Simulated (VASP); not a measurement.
Here is a VASP 6.6.1 calculation.

File INCAR:

```
  PREC = Accurate
  ENCUT = 520
  EDIFF = 1E-7
  ISMEAR = 0
  SIGMA = 0.1
  LREAL = F
  LASPH = T
  NELM = 100
  ALGO = Fast
  ISIF = 2
  LWAVE = F
  LCHARG = F
  GGA = PE
  NBANDS = 42
```

The input KPOINTS:

```
Automatic mesh
0
Gamma
  6 6 10
```

Contents of POSCAR:

```
Sr2Ga
1.0
    7.9422221202      0.0000000000      0.0000000000
    0.0000000000      7.9422221202      0.0000000000
    0.0000000000      0.0000000000      4.2963546349
Sr Ga
4 2
Direct
    0.2859589926      0.2859589926      0.0000000000
    0.7140410074      0.7140410074      0.0000000000
    0.2140410074      0.7859589926      0.5000000000
    0.7859589926      0.2140410074      0.5000000000
    0.0000000000      0.0000000000      0.0000000000
    0.5000000000      0.5000000000      0.5000000000
```

Potentials or basis: VASP PAW PBE potentials, release 64 (Sr_sv, Ga_d).

The run is started by

```bash
$ cat potpaw_PBE.64/Sr_sv/POTCAR potpaw_PBE.64/Ga_d/POTCAR > POTCAR
$ mpirun -np 1 vasp_std > vasp.out
```

(1) Estimate the band gap on the k mesh.

(2) Estimate the pressure.

## Answers

(1) zero (bands 33 and 34 overlap by 0.98 eV).

(2) 0.0 GPa.

The PBE single point behind this (6 atoms in its input) needed 26 min (wall time) on one MPI rank of AMD EPYC 9R45 (Zen 5). The host was shared with other jobs, which can slow a run.
